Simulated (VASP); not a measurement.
# Zr2Ge2Se (P1) in VASP: single point with BLYP

Aim: the single point of Zr2Ge2Se with BLYP.

All numbers are computed with VASP 6.6.1; they aren't measurements. Logs are shortened: lines on timing, memory, paths and dates and some standing lists are left out, and cuts for length are marked.

## (1) The cell of the first run

The typed cell holds 5 atoms: a = 3.785 Å, b = 3.805 Å, c = 8.323 Å, α = 90.23°, β = 89.81°, γ = 89.95°.

## (2) Single point, BLYP

POSCAR

```
Zr2Ge2Se
1.0
    3.7848010000      0.0015140000      0.0062810000
    0.0015140000      3.8052760000     -0.0075100000
    0.0139200000     -0.0166430000      8.3228220000
Ge Zr Se
2 2 1
Direct
    0.9999180000      0.0479040000      0.0356960000
    0.4984000000      0.4891280000      0.9820940000
    0.9542090000      0.5313920000      0.2892150000
    0.4907070000      0.0811310000      0.7174310000
    0.5166340000      0.9085860000      0.3707110000
```

INCAR.step1

```
SYSTEM = Zr2Ge2Se
PREC = Accurate ; ENCUT = 410
EDIFF = 1E-6 ; ISMEAR = -1
SIGMA = 0.1 ; LREAL = .False.
LASPH = .True. ; NELM = 120
ALGO = Normal ; ISIF = 2
LWAVE = .False. ; LCHARG = .True.
LMAXMIX = 4 ; GGA = B5
ALDAX = 1.0 ; AGGAX = 1.0
AGGAC = 1.0 ; ALDAC = 0.0
NBANDS = 37 ; GGA_COMPAT = .False.
NEDOS = 2001 ; LORBIT = 11
```

KPOINTS.step1

```
regular mesh
0
Gamma
  5 5 2
  0 0 0
```

INCAR.step2

```
SYSTEM = Zr2Ge2Se
PREC = Accurate ; ENCUT = 410
EDIFF = 1E-6 ; ISMEAR = -5
SIGMA = 0.1 ; LREAL = .False.
LASPH = .True. ; NELM = 120
ALGO = Normal ; ISIF = 2
LWAVE = .False. ; LCHARG = .False.
LMAXMIX = 4 ; GGA = B5
ALDAX = 1.0 ; AGGAX = 1.0
AGGAC = 1.0 ; ALDAC = 0.0
LORBIT = 11 ; NBANDS = 37
NEDOS = 2001 ; ICHARG = 11
GGA_COMPAT = .False.
```

KPOINTS.step2

```
regular mesh
0
Gamma
  8 8 3
  0 0 0
```

Potentials or basis: VASP PAW PBE potentials, release 64 (Ge_d, Zr_sv, Se).

Launch:

```console
> cat potpaw_PBE.64/Ge_d/POTCAR potpaw_PBE.64/Zr_sv/POTCAR potpaw_PBE.64/Se/POTCAR > POTCAR
> cp INCAR.step1 INCAR
> cp KPOINTS.step1 KPOINTS
> mpirun -np 1 vasp_std > vasp.out
> cp INCAR.step2 INCAR
> cp KPOINTS.step2 KPOINTS
> mpirun -np 1 vasp_std > vasp.out
```

OUTCAR:

```text
SYSTEM = Zr2Ge2Se
   PREC = Accurate
   ENCUT = 410
   EDIFF = 1E-6
   ISMEAR = -5
   LREAL = .False.
   LASPH = .True.
   NELM = 120
   ISIF = 2
   GGA = B5
   LORBIT = 11
   ICHARG = 11

 ion  position               nearest neighbor table
   1  1.000  0.048  0.036-   2 2.57   2 2.57   3 2.80   2 2.87   2 2.89   3 2.89   4 3.23   4 3.28

   2  0.498  0.489  0.982-   1 2.57   1 2.57   4 2.69   1 2.87   1 2.89   3 3.09   4 3.16   3 3.28

   3  0.954  0.531  0.289-   5 2.29   5 2.66   1 2.80   1 2.89   5 2.97   2 3.09   5 3.26   2 3.28

   4  0.491  0.081  0.717-   2 2.69   5 2.96   2 3.16   1 3.23   1 3.28
   5  0.517  0.909  0.371-   3 2.29   3 2.66   4 2.96   3 2.97   3 3.26

  LATTYP: Found a triclinic cell.
 ALAT       =     3.8052837120
 B/A-ratio  =     1.4109738203
 C/A-ratio  =     2.1871825890
 COS(alpha) =     0.0004672455
 COS(beta)  =     0.0039725710
 COS(gamma) =     0.7092905065

  Lattice vectors:

 A1 = (   0.0015140000,   3.8052760000,  -0.0075100000)
 A2 = (   3.7863150000,   3.8067900000,  -0.0012290000)
 A3 = (  -0.0139200000,   0.0166430000,  -8.3228220000)

Analysis of symmetry for initial positions (statically):
=====================================================================
 Subroutine PRICEL returns:
 Original cell was already a primitive cell.

 Routine SETGRP: Setting up the symmetry group for a
 triclinic supercell.

 Subroutine GETGRP returns: Found  1 space group operations
 (whereof  1 operations were pure point group operations)
 out of a pool of  2 trial point group operations.

The static configuration has the point symmetry C_1 .

Analysis of symmetry for dynamics (positions and initial velocities):
=====================================================================
 Subroutine PRICEL returns:
 Original cell was already a primitive cell.

 Routine SETGRP: Setting up the symmetry group for a
 triclinic supercell.

 Subroutine GETGRP returns: Found  1 space group operations
 (whereof  1 operations were pure point group operations)
 out of a pool of  2 trial point group operations.

The dynamic configuration has the point symmetry C_1 .

 Subroutine INISYM returns: Found  1 space group operations
 (whereof  1 operations are pure point group operations),
 and found     1 'primitive' translations

----------------------------------------------------------------------------------------

                                     Primitive cell

  volume of cell :     119.8662

  direct lattice vectors                    reciprocal lattice vectors
[... 108 lines left out ...]
   EMIN   =  10.00;   EMAX   =-10.00  energy-range for DOS
   EFERMI =   0.00;   METHOD = LEGACY
   ISMEAR =    -5;   SIGMA  =   0.10  broadening in eV -4-tet -1-fermi 0-gaus
   EFERMI_NEDOS =   21; number of points for ismear=-14 and -15
   IALGO  =     38    algorithm
   IMIX   =      4    mixing-type and parameters
     AMIX     =   0.40;   BMIX     =  1.00
     AMIX_MAG =   1.60;   BMIX_MAG =  1.00
  volume/ion in A,a.u.               =      23.97       161.78
  Fermi-wavevector in a.u.,A,eV,Ry     =   1.285243  2.428757 22.474775  1.651849
  Thomas-Fermi vector in A             =   2.417389
   LORBIT       =     11    0 simple, 1 ext, 2 COOP (PROOUT), +10 PAW based schemes
   GGA     = B5    functional components
   LHFCALC =     F    Hartree Fock is set to
   AEXX    =    0.0000 exact exchange contribution
   IVDW    =     0    specifies the selected vdW correction
   LEPSILON=     F    determine dielectric tensor
   LRPA    =     F    only Hartree local field effects (RPA)
 non-spin polarized calculation
 Fermi weights with tetrahedron method with Bloechl corrections
  energy-cutoff  :      410.00
  volume of cell :      119.87
 maximum number of plane-waves:      2276
 NGX is ok and might be reduce to    28

 number of electron      58.0000022 magnetization

 Free energy of the ion-electron system (eV)
  ---------------------------------------------------
  ext. energy  EPLUGINS =         0.00000000
  ---------------------------------------------------
  free energy    TOTEN  =       -25.81642499 eV

  energy without entropy =      -25.81642499  energy(sigma->0) =      -25.81642499

 E-fermi :   6.9245     XC(G=0):  -9.5996

 val. band max:        7.0790805571   @ k =  -0.1250   0.2500   0.0000
 cond. band min:       6.8072049891   @ k =   0.2500  -0.0000   0.3333
 fundamental gap:     -0.2718755679
 Fermi energy:         6.9244863066

 k-point     1 :       0.0000    0.0000    0.0000
  band No.  band energies     occupation
      1     -42.8504      2.00000
      2     -42.7232      2.00000
      3     -21.0547      2.00000
      4     -20.9830      2.00000
      5     -20.8744      2.00000
      6     -20.8556      2.00000
[... 949 lines left out ...]
     36       9.3541      0.00000
     37       9.7700      0.00000

 [... further k-points ...]

------------------------ aborting loop because EDIFF is reached ----------------------------------------

  FORCE on cell =-STRESS in cart. coord.  units (eV):
  Direction    XX          YY          ZZ          XY          YZ          ZX
  --------------------------------------------------------------------------------------
  -------------------------------------------------------------------------------------
  Total        5.1656440      3.3871242     -3.9056075     -4.6364623      4.2354852     -1.9753763
  in kB       69.0459526     45.2735841    -52.2038285    -61.9727094     56.6130975    -26.4036274
  external PRESSURE =      20.7052361 kB  Pullay stress =       0.0000000 kB

 VOLUME and BASIS-vectors are now :
 -----------------------------------------------------------------------------
  energy-cutoff  :      410.00
  volume of cell :      119.87
      direct lattice vectors                 reciprocal lattice vectors
     3.784801000  0.001514000  0.006281000     0.264215460 -0.000105996 -0.000442115
     0.001514000  3.805276000 -0.007510000    -0.000105996  0.262794107  0.000525682
     0.013920000 -0.016643000  8.322822000    -0.000199492  0.000237209  0.120152362

 POSITION                                       TOTAL-FORCE (eV/Angst)
 -----------------------------------------------------------------------------------
      3.78506      0.18321      0.30301        -0.073888     -0.517303     -1.468233
      1.90076      1.84568      8.17325         0.021073      1.003214      0.278002
      3.61632      2.01872      2.40909         3.575603     -3.962467     -2.157748
      1.86734      0.29753      5.97352         0.032451     -1.000814      0.149240
      1.96189      3.45203      3.08178        -3.555239      4.477370      3.198739
 -----------------------------------------------------------------------------------
    total drift:                               -0.004070      0.009299      0.006549

  FREE ENERGIE OF THE ION-ELECTRON SYSTEM (eV)
  ---------------------------------------------------
  free  energy   TOTEN  =       -25.8164249884 eV

  energy  without entropy=      -25.8164249884  energy(sigma->0) =      -25.81642499

 total charge

# of ion       s       p       d       tot
------------------------------------------
    1        1.169   1.168  10.024  12.361
    2        1.169   1.173  10.024  12.366
    3        2.155   5.969   1.787   9.911
    4        2.147   5.925   1.546   9.617
    5        1.462   2.520   0.064   4.046
--------------------------------------------------
tot          8.102  16.755  23.444  48.301
```

OUTCAR.step1:

```text
SYSTEM = Zr2Ge2Se
   PREC = Accurate
   ENCUT = 410
   EDIFF = 1E-6
   ISMEAR = -1
   LREAL = .False.
   LASPH = .True.
   NELM = 120
   ISIF = 2
   GGA = B5
   LORBIT = 11

 ion  position               nearest neighbor table
   1  1.000  0.048  0.036-   2 2.57   2 2.57   3 2.80   2 2.87   2 2.89   3 2.89   4 3.23   4 3.28
[... 1202 lines left out ...]
  free  energy   TOTEN  =       -25.8622849338 eV

  energy  without entropy=      -25.7623039925  energy(sigma->0) =      -25.81229446

 total charge

# of ion       s       p       d       tot
------------------------------------------
    1        1.171   1.173  10.023  12.367
    2        1.172   1.170  10.024  12.366
    3        2.155   5.968   1.791   9.914
    4        2.148   5.924   1.551   9.622
    5        1.463   2.515   0.064   4.042
--------------------------------------------------
tot          8.108  16.750  23.453  48.312
```

OSZICAR.step1:

```text
N       E                     dE             d eps       ncg     rms          rms(c)
DAV:   1     0.634535072393E+03    0.63454E+03   -0.23832E+04  2368   0.267E+03
DAV:   2     0.743668339979E+02   -0.56017E+03   -0.54309E+03  1985   0.788E+02
DAV:   3    -0.195554650636E+02   -0.93922E+02   -0.92069E+02  2491   0.190E+02
DAV:   4    -0.281540296364E+02   -0.85986E+01   -0.85047E+01  2904   0.575E+01
DAV:   5    -0.287172648493E+02   -0.56324E+00   -0.56217E+00  3016   0.119E+01    0.166E+01
DAV:   6    -0.261051616601E+02    0.26121E+01   -0.20774E+01  3184   0.358E+01    0.651E+00
DAV:   7    -0.261774723736E+02   -0.72311E-01   -0.75483E+00  2715   0.117E+01    0.472E+00
DAV:   8    -0.258813163047E+02    0.29616E+00   -0.32215E+00  2662   0.697E+00    0.271E+00
DAV:   9    -0.258603612166E+02    0.20955E-01   -0.23332E-01  2558   0.330E+00    0.742E-01
DAV:  10    -0.258620593834E+02   -0.16982E-02   -0.40254E-02  2960   0.198E+00    0.278E-01
DAV:  11    -0.258620610269E+02   -0.16435E-05   -0.51505E-03  2454   0.119E+00    0.944E-02
DAV:  12    -0.258622453326E+02   -0.18431E-03   -0.86132E-04  2832   0.388E-01    0.305E-02
DAV:  13    -0.258622724621E+02   -0.27129E-04   -0.13107E-04  2640   0.248E-01    0.128E-02
DAV:  14    -0.258622824358E+02   -0.99737E-05   -0.38920E-05  2368   0.104E-01    0.472E-03
DAV:  15    -0.258622846208E+02   -0.21850E-05   -0.81259E-06  2176   0.357E-02    0.192E-03
DAV:  16    -0.258622849338E+02   -0.31295E-06   -0.10677E-06  1408   0.191E-02
   1 F= -.25862285E+02 E0= -.25812294E+02  d E =-.999809E-01
```

It took 5.3 min on 1 thread of Intel Xeon 8481C, shared host; peak memory 0.4 GiB.

Results:

```yaml
Valence_electrons_inside_the_program's_atomic_spheres: Ge 12.36, 12.37; Zr 9.91, 9.62; Se 4.05
```

Caveat: the k points lie up to 0.38 Å⁻¹ apart; the PAW data sets were made with another functional, which shifts forces and pressure a little.
